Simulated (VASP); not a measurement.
# Te2Ir2Pb (I4/mmm) in VASP: single point with PBE

Aim: the single point of Te2Ir2Pb with PBE.

Everything below comes from runs of VASP 6.6.1. Logs are shortened: lines on timing, memory, paths and dates and some standing lists are left out, and cuts for length are marked.

### Step 1. The cell of the first run

Symmetry: I4/mmm, No. 139, tetragonal system. The conventional cell has a = 4.228 Å, b = 4.228 Å, c = 13.471 Å, α = 90.00°, β = 90.00°, γ = 90.00°. Within 3.3 Å of Te (site symmetry 4mm) lie 4 Ir at 2.52 Å. Ir (site symmetry -4m2) has 4 Te at 2.52 Å and 4 Ir at 2.99 Å within 3.3 Å. Within 4.8 Å of Pb (site symmetry 4/mmm) lie 10 Te at 3.59 to 4.75 Å and 8 Ir at 3.98 Å and 4 Pb at 4.23 Å.

### Step 2. Single point, PBE

File POSCAR:

```
Te2Ir2Pb
1.0
    0.0000000000      4.2283200000      0.0000000000
    4.2283200000      0.0000000000      0.0000000000
    2.1141600000      2.1141600000     -6.7357370000
Te Ir Pb
2 2 1
Direct
    0.3523000000      0.3523000000      0.2954000000
    0.6477000000      0.6477000000      0.7046000000
    0.7500000000      0.2500000000      0.5000000000
    0.2500000000      0.7500000000      0.5000000000
    0.0000000000      0.0000000000      0.0000000000
```

File INCAR.step1:

```
PREC = Accurate
ENCUT = 400
EDIFF = 1E-6
ISMEAR = 0
SIGMA = 0.1009
LREAL = F
LASPH = T
NELM = 120
ALGO = Normal
ISIF = 2
LWAVE = F
LCHARG = T
LMAXMIX = 4
GGA = PE
NBANDS = 30
GGA_COMPAT = F
NEDOS = 2001
LORBIT = 11
```

File KPOINTS.step1:

```
regular mesh
0
Gamma
  8 8 8
```

File INCAR.step2:

```
PREC = Accurate
ENCUT = 400
EDIFF = 1E-6
ISMEAR = -5
SIGMA = 0.1009
LREAL = F
LASPH = T
NELM = 120
ALGO = Normal
ISIF = 2
LWAVE = F
LCHARG = F
LMAXMIX = 4
GGA = PE
LORBIT = 11
NBANDS = 30
NEDOS = 1001
ICHARG = 11
GGA_COMPAT = F
```

File KPOINTS.step2:

```
regular mesh
0
Gamma
  12 12 12
```

Potentials or basis: VASP PAW PBE potentials, release 64 (Te, Ir, Pb_d).

The run is started by

```sh
cat potpaw_PBE.64/Te/POTCAR potpaw_PBE.64/Ir/POTCAR potpaw_PBE.64/Pb_d/POTCAR > POTCAR
cp INCAR.step1 INCAR
cp KPOINTS.step1 KPOINTS
mpirun -np 1 vasp_std > vasp.out
cp INCAR.step2 INCAR
cp KPOINTS.step2 KPOINTS
mpirun -np 1 vasp_std > vasp.out
```

OUTCAR:

```text
PREC = Accurate
   ENCUT = 400
   EDIFF = 1E-6
   ISMEAR = -5
   LREAL = F
   LASPH = T
   NELM = 120
   ISIF = 2
   GGA = PE
   LORBIT = 11
   ICHARG = 11

 ion  position               nearest neighbor table
   1  0.352  0.352  0.295-   3 2.52   4 2.52   4 2.52   3 2.52   5 3.59   5 3.59   5 3.59   5 3.59

   2  0.648  0.648  0.705-   4 2.52   3 2.52   3 2.52   4 2.52   5 3.59   5 3.59   5 3.59   5 3.59

   3  0.750  0.250  0.500-   1 2.52   1 2.52   2 2.52   2 2.52   4 2.99   4 2.99   4 2.99   4 2.99

   4  0.250  0.750  0.500-   1 2.52   1 2.52   2 2.52   2 2.52   3 2.99   3 2.99   3 2.99   3 2.99

   5  0.000  0.000  0.000-   2 3.59   2 3.59   2 3.59   1 3.59   2 3.59   1 3.59   1 3.59   1 3.59

  LATTYP: Found a body centered tetragonal cell.
 ALAT       =     4.2283200000
 C/A-ratio  =     3.1860109925

  Lattice vectors:

 A1 = (  -2.1141600000,   2.1141600000,   6.7357370000)
 A2 = (   2.1141600000,  -2.1141600000,   6.7357370000)
 A3 = (   2.1141600000,   2.1141600000,  -6.7357370000)

Analysis of symmetry for initial positions (statically):
=====================================================================
 Subroutine PRICEL returns:
 Original cell was already a primitive cell.

 Routine SETGRP: Setting up the symmetry group for a
 body centered tetragonal supercell.

 Subroutine GETGRP returns: Found 16 space group operations
 (whereof 16 operations were pure point group operations)
 out of a pool of 16 trial point group operations.

The static configuration has the point symmetry D_4h.

Analysis of symmetry for dynamics (positions and initial velocities):
=====================================================================
 Subroutine PRICEL returns:
 Original cell was already a primitive cell.

 Routine SETGRP: Setting up the symmetry group for a
 body centered tetragonal supercell.

 Subroutine GETGRP returns: Found 16 space group operations
 (whereof 16 operations were pure point group operations)
 out of a pool of 16 trial point group operations.

The dynamic configuration has the point symmetry D_4h.

 Subroutine INISYM returns: Found 16 space group operations
 (whereof 16 operations are pure point group operations),
 and found     1 'primitive' translations

----------------------------------------------------------------------------------------

                                     Primitive cell

  volume of cell :     120.4262

  direct lattice vectors                    reciprocal lattice vectors
     0.000000000  4.228320000  0.000000000     0.000000000  0.236500549  0.074230927
     4.228320000  0.000000000  0.000000000     0.236500549  0.000000000  0.074230927
     2.114160000  2.114160000 -6.735737000     0.000000000  0.000000000 -0.148461854

  length of vectors
     4.228320000  4.228320000  7.369497808     0.247876461  0.247876461  0.148461854

  position of ions in fractional coordinates (direct lattice)
     0.352300000  0.352300000  0.295400000
     0.647700000  0.647700000  0.704600000
     0.750000000  0.250000000  0.500000000
     0.250000000  0.750000000  0.500000000
     0.000000000  0.000000000  0.000000000

  ion indices of the primitive-cell ions
   primitive index   ion index
                 1           1
                 2           2
                 3           3
                 4           4
                 5           5

----------------------------------------------------------------------------------------

 KPOINTS: regular mesh

Automatic generation of k-mesh.
 Grid dimensions read from file:
 generate k-points for:   12   12   12

 Generating k-lattice:

  Cartesian coordinates                     Fractional coordinates (reciprocal lattice)
     0.000000000  0.019708379  0.006185911     0.083333333  0.000000000  0.000000000
     0.019708379  0.000000000  0.006185911     0.000000000  0.083333333  0.000000000
     0.000000000  0.000000000 -0.012371821     0.000000000  0.000000000  0.083333333

  Length of vectors
     0.020656372  0.020656372  0.012371821

  Shift w.r.t. Gamma in fractional coordinates (k-lattice)
     0.000000000  0.000000000  0.000000000

 TETIRR: Found   4878 inequivalent tetrahedra from    10368

 Subroutine IBZKPT returns following result:
 ===========================================

 Found    163 irreducible k-points:

 Following reciprocal coordinates:
            Coordinates               Weight
  0.000000  0.000000  0.000000      1.000000
  0.083333  0.000000 -0.000000      8.000000
  0.166667  0.000000  0.000000      8.000000
  0.250000  0.000000  0.000000      8.000000
  0.333333  0.000000  0.000000      8.000000
  0.416667  0.000000  0.000000      8.000000
[... 16 lines left out ...]
  0.500000  0.166667  0.000000     16.000000
 -0.416667  0.166667  0.000000     16.000000
 [... further k-points ...]
   k-points           NKPTS =    163   k-points in BZ     NKDIM =    163   number of bands    NBANDS=     30
   number of dos      NEDOS =   1001   number of ions     NIONS =      5
   total plane-waves  NPLWV =  37632
   dimension x,y,z NGX =    28 NGY =   28 NGZ =   48
   dimension x,y,z NGXF=    56 NGYF=   56 NGZF=   96
   ions per type =               2   2   1
   NGX,Y,Z   is equivalent  to a cutoff of  11.01, 11.01, 10.83 a.u.
   NGXF,Y,Z  is equivalent  to a cutoff of  22.02, 22.02, 21.66 a.u.
 SYSTEM =  unknown system
   PREC   = accura    normal or accurate (medium, high low for compatibility)
   ISTART =      0    job   : 0-new  1-cont  2-samecut
   ICHARG =     11    charge: 1-file 2-atom 10-const
   ISPIN  =      1    spin polarized calculation?
   LNONCOLLINEAR =      F non collinear calculations
   LSORBIT =      F    spin-orbit coupling
   LASPH  =      T    aspherical Exc in radial PAW
   ENCUT  =  400.0 eV  29.40 Ry    5.42 a.u.   6.90  6.90 12.02*2*pi/ulx,y,z
   NELM   =    120;   NELMIN=  2; NELMDL=  0     # of ELM steps
   EDIFF  = 0.1E-05   stopping-criterion for ELM
   LREAL  =      F    real-space projection
   EDIFFG = 0.1E-04   stopping-criterion for IOM
   NSW    =      0    number of steps for IOM
   IBRION =     -1    ionic relax: 0-MD 1-quasi-New 2-CG
   NFREE  =      0    steps in history (QN), initial steepest desc. (CG)
   ISIF   =      2    stress and relaxation
   ISYM   =      2    0-nonsym 1-usesym 2-fastsym
   POTIM  = 0.5000    time-step for ionic-motion
   TEBEG  =    0.0;   TEEND  =   0.0 temperature during run
   PSTRESS=    0.0 pullay stress
   NELECT =      44.0000    total number of electrons
   NUPDOWN=      -1.0000    fix difference up-down
   EMIN   =  10.00;   EMAX   =-10.00  energy-range for DOS
   EFERMI =   0.00;   METHOD = LEGACY
   ISMEAR =    -5;   SIGMA  =   0.10  broadening in eV -4-tet -1-fermi 0-gaus
   EFERMI_NEDOS =   21; number of points for ismear=-14 and -15
   IALGO  =     38    algorithm
   IMIX   =      4    mixing-type and parameters
     AMIX     =   0.40;   BMIX     =  1.00
     AMIX_MAG =   1.60;   BMIX_MAG =  1.00
  volume/ion in A,a.u.               =      24.09       162.54
  Fermi-wavevector in a.u.,A,eV,Ry     =   1.170358  2.211656 18.636420  1.369738
  Thomas-Fermi vector in A             =   2.306818
   LORBIT       =     11    0 simple, 1 ext, 2 COOP (PROOUT), +10 PAW based schemes
   GGA     = PE    functional components
   LHFCALC =     F    Hartree Fock is set to
   AEXX    =    0.0000 exact exchange contribution
   IVDW    =     0    specifies the selected vdW correction
   LEPSILON=     F    determine dielectric tensor
   LRPA    =     F    only Hartree local field effects (RPA)
 non-spin polarized calculation
 Fermi weights with tetrahedron method with Bloechl corrections
  energy-cutoff  :      400.00
  volume of cell :      120.43
 maximum number of plane-waves:      2217

 number of electron      44.0000006 magnetization

 Free energy of the ion-electron system (eV)
  ---------------------------------------------------
  ext. energy  EPLUGINS =         0.00000000
  ---------------------------------------------------
  free energy    TOTEN  =       -25.83309483 eV

  energy without entropy =      -25.83309483  energy(sigma->0) =      -25.83309483

 E-fermi :   8.2278     XC(G=0): -10.6978

 val. band max:        8.2730383893   @ k =   0.3333   0.0000   0.0833
 cond. band min:       8.1956999787   @ k =   0.0000   0.0000   0.3333
 fundamental gap:     -0.0773384107
 Fermi energy:         8.2277846768

 k-point     1 :       0.0000    0.0000    0.0000
  band No.  band energies     occupation
      1      -9.3833      2.00000
      2      -9.3535      2.00000
      3      -9.3535      2.00000
      4      -9.3071      2.00000
      5      -9.2708      2.00000
      6      -6.1461      2.00000
[... 22 lines left out ...]
     29      11.8523      0.00000
     30      11.9123      0.00000

 k-point     2 :       0.0833    0.0000   -0.0000
  band No.  band energies     occupation
      1      -9.3825      2.00000
      2      -9.3549      2.00000
      3      -9.3533      2.00000
      4      -9.3050      2.00000
      5      -9.2717      2.00000
      6      -6.0974      2.00000
[... 22 lines left out ...]
     29      11.7343      0.00000
     30      12.5312      0.00000

 k-point     3 :       0.1667    0.0000    0.0000
  band No.  band energies     occupation
      1      -9.3805      2.00000
      2      -9.3590      2.00000
      3      -9.3530      2.00000
      4      -9.2991      2.00000
      5      -9.2742      2.00000
      6      -5.9560      2.00000
[... 22 lines left out ...]
     29      12.5367      0.00000
     30      13.1471      0.00000

 k-point     4 :       0.2500    0.0000    0.0000
  band No.  band energies     occupation
      1      -9.3781      2.00000
      2      -9.3645      2.00000
      3      -9.3524      2.00000
      4      -9.2908      2.00000
      5      -9.2776      2.00000
      6      -5.7378      2.00000
[... 22 lines left out ...]
     29      13.2652      0.00000
     30      13.4462      0.00000

 k-point     5 :       0.3333    0.0000    0.0000
  band No.  band energies     occupation
      1      -9.3760      2.00000
      2      -9.3701      2.00000
      3      -9.3519      2.00000
      4      -9.2823      2.00000
      5      -9.2810      2.00000
      6      -5.4717      2.00000
[... 22 lines left out ...]
     29      13.3473      0.00000
     30      13.7663      0.00000
[... 526 lines left out ...]
     29      13.1358      0.00000
     30      13.9592      0.00000

 k-point    22 :       0.4167    0.1667    0.0000
  band No.  band energies     occupation
      1      -9.3724      2.00000
      2      -9.3705      2.00000
      3      -9.3556      2.00000
      4      -9.2895      2.00000
      5      -9.2689      2.00000
      6      -5.0410      2.00000
[... 22 lines left out ...]
     29      13.1661      0.00000
     30      14.1592      0.00000

 k-point    23 :       0.5000    0.1667    0.0000
  band No.  band energies     occupation
      1      -9.3737      2.00000
      2      -9.3701      2.00000
      3      -9.3554      2.00000
      4      -9.2906      2.00000
      5      -9.2665      2.00000
      6      -4.9181      2.00000
[... 22 lines left out ...]
     29      13.1155      0.00000
     30      14.3725      0.00000

 k-point    24 :      -0.4167    0.1667    0.0000
  band No.  band energies     occupation
      1      -9.3722      2.00000
      2      -9.3706      2.00000
      3      -9.3556      2.00000
      4      -9.2895      2.00000
      5      -9.2689      2.00000
      6      -5.1000      2.00000
[... 22 lines left out ...]
     29      13.1406      0.00000
     30      14.5236      0.00000

 [... further k-points ...]

------------------------ aborting loop because EDIFF is reached ----------------------------------------

  FORCE on cell =-STRESS in cart. coord.  units (eV):
  Direction    XX          YY          ZZ          XY          YZ          ZX
  --------------------------------------------------------------------------------------
  -------------------------------------------------------------------------------------
  Total        6.9150211      6.9150211      9.1657197      0.0000000     -0.0000000      0.0000000
  in kB       91.9990362     91.9990362    121.9428490      0.0000000     -0.0000000      0.0000000
  external PRESSURE =     101.9803071 kB  Pullay stress =       0.0000000 kB

 VOLUME and BASIS-vectors are now :
 -----------------------------------------------------------------------------
  energy-cutoff  :      400.00
  volume of cell :      120.43
      direct lattice vectors                 reciprocal lattice vectors
     0.000000000  4.228320000  0.000000000     0.000000000  0.236500549  0.074230927
     4.228320000  0.000000000  0.000000000     0.236500549  0.000000000  0.074230927
     2.114160000  2.114160000 -6.735737000     0.000000000  0.000000000 -0.148461854

 POSITION                                       TOTAL-FORCE (eV/Angst)
 -----------------------------------------------------------------------------------
      2.11416      2.11416     -1.98974        -0.000000     -0.000000      3.890732
      4.22832      4.22832     -4.74600         0.000000      0.000000     -3.890732
      2.11416      4.22832     -3.36787        -0.000000      0.000000     -0.000000
      4.22832      2.11416     -3.36787         0.000000     -0.000000      0.000000
      0.00000      0.00000      0.00000         0.000000     -0.000000     -0.000000
 -----------------------------------------------------------------------------------
    total drift:                               -0.000000      0.000000     -0.000000

  FREE ENERGIE OF THE ION-ELECTRON SYSTEM (eV)
  ---------------------------------------------------
  free  energy   TOTEN  =       -25.8330948340 eV

  energy  without entropy=      -25.8330948340  energy(sigma->0) =      -25.83309483

 total charge

# of ion       s       p       d       tot
------------------------------------------
    1        1.373   1.910   0.179   3.462
    2        1.373   1.910   0.179   3.462
    3        0.626   0.574   7.356   8.556
    4        0.626   0.574   7.356   8.556
    5        1.435   0.575   9.817  11.827
--------------------------------------------------
tot          5.433   5.542  24.887  35.861
```

Wall time 9.1 min (1 thread of AMD EPYC 7R13, shared host); peak memory 0.48 GiB.

Results:

| Quantity | Value |
| --- | --- |
| Valence electrons inside the program's atomic spheres | Te 3.46; Ir 8.56; Pb 11.83 |

Caveat: spin-orbit coupling is left out, which moves the levels of the heavy elements.
